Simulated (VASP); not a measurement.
# Os2C3 (P-3m1) in VASP: single point with r2SCAN

Aim: the single point of Os2C3 with r2SCAN.

All numbers are computed with VASP 6.6.1; they aren't measurements. Logs are shortened: lines on timing, memory, paths and dates and some standing lists are left out, and cuts for length are marked.

## 1. The cell of the first run

Symmetry: P-3m1, No. 164, trigonal system. The conventional cell has a = 3.298 Å, b = 3.298 Å, c = 5.515 Å, α = 90.00°, β = 90.00°, γ = 120.00°. Within 2.6 Å of Os (site symmetry 3m) lie 7 C at 1.99 to 2.39 Å. Within 3.3 Å of C (site symmetry -3m) lie 6 Os at 2.39 Å and 12 C at 2.77 to 3.30 Å. Within 2.6 Å of C (site symmetry 3m) lie 4 Os at 1.99 to 2.06 Å and 3 C at 2.42 Å.

## 2. Single point, r2SCAN

The input, POSCAR:

```
Os2C3
1.0
    3.2975424330      0.0000000000      0.0000000000
   -1.6487712165      2.8557555171      0.0000000000
    0.0000000000      0.0000000000      5.5146952712
Os C
2 3
Direct
    0.3333333333      0.6666666667      0.2619238530
    0.6666666667      0.3333333333      0.7380761470
    0.0000000000      0.0000000000      0.0000000000
    0.3333333333      0.6666666667      0.6360477901
    0.6666666667      0.3333333333      0.3639522099
```

The input, INCAR.step1:

```
PREC = Accurate ; ENCUT = 770
ISMEAR = 0 ; SIGMA = 0.1
LREAL = F ; LASPH = T
NELM = 120 ; NBANDS = 30
GGA = PE ; ALGO = Normal
EDIFF = 1E-5 ; LWAVE = T
LCHARG = F ; GGA_COMPAT = F
```

The input, INCAR.step2:

```
PREC = Accurate ; ENCUT = 770
EDIFF = 1E-6 ; ISMEAR = 0
SIGMA = 0.1 ; LREAL = F
LASPH = T ; NELM = 120
ALGO = Normal ; ISIF = 2
LWAVE = F ; LCHARG = F
METAGGA = R2SCAN ; LMIXTAU = T
NBANDS = 30 ; ISTART = 1
GGA_COMPAT = F
```

The input, KPOINTS:

```
Automatic mesh
0
Gamma
  12 12 8
```

Potentials or basis: VASP PAW PBE potentials, release 64 (Os_sv_GW, C).

On the command line:

```
$ cat potpaw_PBE.64/Os_sv_GW/POTCAR potpaw_PBE.64/C/POTCAR > POTCAR
$ cp INCAR.step1 INCAR
$ mpirun -np 1 vasp_std > vasp.out
$ cp INCAR.step2 INCAR
$ mpirun -np 1 vasp_std > vasp.out
```

OUTCAR:

```text
PREC = Accurate
   ENCUT = 770
   EDIFF = 1E-6
   ISMEAR = 0
   LREAL = F
   LASPH = T
   NELM = 120
   ISIF = 2
   METAGGA = R2SCAN
   ISTART = 1

 ion  position               nearest neighbor table
   1  0.333  0.667  0.262-   5 1.99   5 1.99   5 1.99   4 2.06   3 2.39   3 2.39   3 2.39   2 3.24
                             2 3.24   2 3.24
   2  0.667  0.333  0.738-   4 1.99   4 1.99   4 1.99   5 2.06   3 2.39   3 2.39   3 2.39   1 3.24
                             1 3.24   1 3.24
   3  0.000  0.000  0.000-   1 2.39   2 2.39   2 2.39   1 2.39   2 2.39   1 2.39
   4  0.333  0.667  0.636-   2 1.99   2 1.99   2 1.99   1 2.06
   5  0.667  0.333  0.364-   1 1.99   1 1.99   1 1.99   2 2.06

  LATTYP: Found a hexagonal cell.
 ALAT       =     3.2975424330
 C/A-ratio  =     1.6723652184

  Lattice vectors:

 A1 = (   3.2975424330,   0.0000000000,   0.0000000000)
 A2 = (  -1.6487712165,   2.8557555171,   0.0000000000)
 A3 = (   0.0000000000,   0.0000000000,   5.5146952712)

Analysis of symmetry for initial positions (statically):
=====================================================================
 Subroutine PRICEL returns:
 Original cell was already a primitive cell.

 Routine SETGRP: Setting up the symmetry group for a
 hexagonal supercell.

 Subroutine GETGRP returns: Found 12 space group operations
 (whereof 12 operations were pure point group operations)
 out of a pool of 24 trial point group operations.

The static configuration has the point symmetry D_3d.

Analysis of symmetry for dynamics (positions and initial velocities):
=====================================================================
 Subroutine PRICEL returns:
 Original cell was already a primitive cell.

 Routine SETGRP: Setting up the symmetry group for a
 hexagonal supercell.

 Subroutine GETGRP returns: Found 12 space group operations
 (whereof 12 operations were pure point group operations)
 out of a pool of 24 trial point group operations.

The dynamic configuration has the point symmetry D_3d.

 Subroutine INISYM returns: Found 12 space group operations
 (whereof 12 operations are pure point group operations),
 and found     1 'primitive' translations

----------------------------------------------------------------------------------------

                                     Primitive cell

  volume of cell :      51.9317

  direct lattice vectors                    reciprocal lattice vectors
     3.297542433  0.000000000  0.000000000     0.303256143  0.175085016  0.000000000
    -1.648771216  2.855755517  0.000000000     0.000000000  0.350170032  0.000000000
     0.000000000  0.000000000  5.514695271     0.000000000  0.000000000  0.181333682

  length of vectors
     3.297542433  3.297542433  5.514695271     0.350170032  0.350170032  0.181333682

  position of ions in fractional coordinates (direct lattice)
     0.333333333  0.666666667  0.261923853
     0.666666667  0.333333333  0.738076147
     0.000000000  0.000000000  0.000000000
     0.333333333  0.666666667  0.636047790
     0.666666667  0.333333333  0.363952210

  ion indices of the primitive-cell ions
   primitive index   ion index
                 1           1
                 2           2
                 3           3
                 4           4
                 5           5

----------------------------------------------------------------------------------------

 KPOINTS: Automatic mesh

Automatic generation of k-mesh.
 Grid dimensions read from file:
 generate k-points for:   12   12    8

 Generating k-lattice:

  Cartesian coordinates                     Fractional coordinates (reciprocal lattice)
     0.025271345  0.014590418  0.000000000     0.083333333 -0.000000000  0.000000000
     0.000000000  0.029180836  0.000000000     0.000000000  0.083333333  0.000000000
     0.000000000  0.000000000  0.022666710     0.000000000  0.000000000  0.125000000

  Length of vectors
     0.029180836  0.029180836  0.022666710

  Shift w.r.t. Gamma in fractional coordinates (k-lattice)
     0.000000000  0.000000000  0.000000000

 Subroutine IBZKPT returns following result:
 ===========================================

 Found    131 irreducible k-points:

 Following reciprocal coordinates:
            Coordinates               Weight
  0.000000  0.000000  0.000000      1.000000
  0.083333  0.000000  0.000000      6.000000
  0.166667 -0.000000  0.000000      6.000000
  0.250000  0.000000  0.000000      6.000000
  0.333333  0.000000  0.000000      6.000000
  0.416667 -0.000000  0.000000      6.000000
[... 16 lines left out ...]
  0.166667 -0.000000  0.125000      6.000000
  0.000000  0.166667  0.125000      6.000000
 [... further k-points ...]
   k-points           NKPTS =    131   k-points in BZ     NKDIM =    131   number of bands    NBANDS=     30
   number of dos      NEDOS =    301   number of ions     NIONS =      5
   total plane-waves  NPLWV =  45000
   dimension x,y,z NGX =    30 NGY =   30 NGZ =   50
   dimension x,y,z NGXF=    60 NGYF=   60 NGZF=  100
   ions per type =               2   3
   NGX,Y,Z   is equivalent  to a cutoff of  15.12, 15.12, 15.07 a.u.
   NGXF,Y,Z  is equivalent  to a cutoff of  30.25, 30.25, 30.15 a.u.
 SYSTEM =  unknown system
   PREC   = accura    normal or accurate (medium, high low for compatibility)
   ISTART =      1    job   : 0-new  1-cont  2-samecut
   ICHARG =      0    charge: 1-file 2-atom 10-const
   ISPIN  =      1    spin polarized calculation?
   LNONCOLLINEAR =      F non collinear calculations
   LSORBIT =      F    spin-orbit coupling
   LASPH  =      T    aspherical Exc in radial PAW
   ENCUT  =  770.0 eV  56.59 Ry    7.52 a.u.   7.46  7.46 12.48*2*pi/ulx,y,z
   NELM   =    120;   NELMIN=  2; NELMDL=  0     # of ELM steps
   EDIFF  = 0.1E-05   stopping-criterion for ELM
   LREAL  =      F    real-space projection
   EDIFFG = 0.1E-04   stopping-criterion for IOM
   NSW    =      0    number of steps for IOM
   IBRION =     -1    ionic relax: 0-MD 1-quasi-New 2-CG
   NFREE  =      0    steps in history (QN), initial steepest desc. (CG)
   ISIF   =      2    stress and relaxation
   ISYM   =      2    0-nonsym 1-usesym 2-fastsym
   POTIM  = 0.5000    time-step for ionic-motion
   TEBEG  =    0.0;   TEEND  =   0.0 temperature during run
   PSTRESS=    0.0 pullay stress
   NELECT =      44.0000    total number of electrons
   NUPDOWN=      -1.0000    fix difference up-down
   EMIN   =  10.00;   EMAX   =-10.00  energy-range for DOS
   EFERMI =   0.00;   METHOD = LEGACY
   ISMEAR =     0;   SIGMA  =   0.10  broadening in eV -4-tet -1-fermi 0-gaus
   EFERMI_NEDOS =   21; number of points for ismear=-14 and -15
   IALGO  =     38    algorithm
   IMIX   =      4    mixing-type and parameters
     AMIX     =   0.40;   BMIX     =  1.00
     AMIX_MAG =   1.60;   BMIX_MAG =  1.00
  volume/ion in A,a.u.               =      10.39        70.09
  Fermi-wavevector in a.u.,A,eV,Ry     =   1.549107  2.927388 32.650342  2.399732
  Thomas-Fermi vector in A             =   2.653961
   LORBIT       =      0    0 simple, 1 ext, 2 COOP (PROOUT), +10 PAW based schemes
   METAGGA = R2SCAN    functional components
   LHFCALC =     F    Hartree Fock is set to
   AEXX    =    0.0000 exact exchange contribution
   IVDW    =     0    specifies the selected vdW correction
   LEPSILON=     F    determine dielectric tensor
   LRPA    =     F    only Hartree local field effects (RPA)
 non-spin polarized calculation
 Gauss-broadening in eV      SIGMA  =   0.10
  energy-cutoff  :      770.00
  volume of cell :       51.93
 maximum number of plane-waves:      2563
 NGX is ok and might be reduce to    30

 number of electron      44.0000001 magnetization

 Free energy of the ion-electron system (eV)
  ---------------------------------------------------
  ext. energy  EPLUGINS =         0.00000000
  ---------------------------------------------------
  free energy    TOTEN  =      -130.90966755 eV

  energy without entropy =     -130.89884037  energy(sigma->0) =     -130.90425396

 E-fermi :  10.1555     XC(G=0): -14.1876

 val. band max:       10.1546292000   @ k =   0.4167  -0.0000   0.0000
 cond. band min:      10.1583132469   @ k =   0.1667   0.0833   0.5000
 fundamental gap:      0.0036840470
 Fermi energy:        10.1555050319

 k-point     1 :       0.0000    0.0000    0.0000
  band No.  band energies     occupation
      1     -78.5832      2.00000
      2     -78.5767      2.00000
      3     -37.5189      2.00000
      4     -37.3590      2.00000
      5     -37.3590      2.00000
      6     -37.3562      2.00000
[... 22 lines left out ...]
     29      18.2032      0.00000
     30      18.2032      0.00000

 k-point     2 :       0.0833    0.0000    0.0000
  band No.  band energies     occupation
      1     -78.5828      2.00000
      2     -78.5764      2.00000
      3     -37.5157      2.00000
      4     -37.3701      2.00000
      5     -37.3619      2.00000
      6     -37.3557      2.00000
[... 22 lines left out ...]
     29      18.0611      0.00000
     30      18.1220      0.00000

 k-point     3 :       0.1667   -0.0000    0.0000
  band No.  band energies     occupation
      1     -78.5816      2.00000
      2     -78.5758      2.00000
      3     -37.5067      2.00000
      4     -37.3959      2.00000
      5     -37.3698      2.00000
      6     -37.3679      2.00000
[... 22 lines left out ...]
     29      17.5605      0.00000
     30      17.7867      0.00000

 k-point     4 :       0.2500    0.0000    0.0000
  band No.  band energies     occupation
      1     -78.5799      2.00000
      2     -78.5751      2.00000
      3     -37.4944      2.00000
      4     -37.4304      2.00000
      5     -37.4003      2.00000
      6     -37.3804      2.00000
[... 616 lines left out ...]
     29      17.9370      0.00000
     30      18.1825      0.00000

 k-point    23 :       0.1667   -0.0000    0.1250
  band No.  band energies     occupation
      1     -78.5815      2.00000
      2     -78.5760      2.00000
      3     -37.5033      2.00000
      4     -37.3952      2.00000
      5     -37.3727      2.00000
      6     -37.3694      2.00000
[... 22 lines left out ...]
     29      17.4249      0.00000
     30      17.8666      0.00000

 k-point    24 :       0.0000    0.1667    0.1250
  band No.  band energies     occupation
      1     -78.5814      2.00000
      2     -78.5760      2.00000
      3     -37.5032      2.00000
      4     -37.3971      2.00000
      5     -37.3697      2.00000
      6     -37.3688      2.00000
[... 22 lines left out ...]
     29      17.5332      0.00000
     30      17.6003      0.00000

 [... further k-points ...]

------------------------ aborting loop because EDIFF is reached ----------------------------------------

  FORCE on cell =-STRESS in cart. coord.  units (eV):
  Direction    XX          YY          ZZ          XY          YZ          ZX
  --------------------------------------------------------------------------------------
  -------------------------------------------------------------------------------------
  Total        0.0040410      0.0040410      0.0017780      0.0000000      0.0000000      0.0000000
  in kB        0.1246715      0.1246715      0.0548547      0.0000000      0.0000000      0.0000000
  external PRESSURE =       0.1013992 kB  Pullay stress =       0.0000000 kB

 VOLUME and BASIS-vectors are now :
 -----------------------------------------------------------------------------
  energy-cutoff  :      770.00
  volume of cell :       51.93
      direct lattice vectors                 reciprocal lattice vectors
     3.297542433  0.000000000  0.000000000     0.303256143  0.175085016  0.000000000
    -1.648771216  2.855755517  0.000000000     0.000000000  0.350170032  0.000000000
     0.000000000  0.000000000  5.514695271     0.000000000  0.000000000  0.181333682

 POSITION                                       TOTAL-FORCE (eV/Angst)
 -----------------------------------------------------------------------------------
     -0.00000      1.90384      1.44443        -0.000000      0.000000     -0.023785
      1.64877      0.95192      4.07027         0.000000      0.000000      0.023785
      0.00000      0.00000      0.00000         0.000000      0.000000     -0.000000
     -0.00000      1.90384      3.50761         0.000000      0.000000     -0.000428
      1.64877      0.95192      2.00709         0.000000     -0.000000      0.000428
 -----------------------------------------------------------------------------------
    total drift:                                0.000000     -0.000000      0.000000

  FREE ENERGIE OF THE ION-ELECTRON SYSTEM (eV)
  ---------------------------------------------------
  free  energy   TOTEN  =      -130.9096675542 eV

  energy  without entropy=     -130.8988403747  energy(sigma->0) =     -130.90425396
```

Wall time 10 min (1 thread of Intel Xeon 6975P-C (Granite Rapids), shared host); peak memory 0.45 GiB.

What came out:

```yaml
Free_energy: -130.9097 eV
Pressure: 0.0 GPa
Largest_force: 0.024 eV/Å
Band_gap_on_the_k_mesh: zero (bands 22 and 23 overlap by 1.40 eV)
```

Forces in eV/Å, atoms in the order of the input:
```
Os   0.000  0.000 -0.024
Os   0.000  0.000  0.024
C    0.000  0.000  0.000
C    0.000  0.000  0.000
C    0.000  0.000  0.000
```

Caveat: the PAW data sets were made with another functional, which shifts forces and pressure a little; spin-orbit coupling is left out, which moves the levels of the heavy elements.
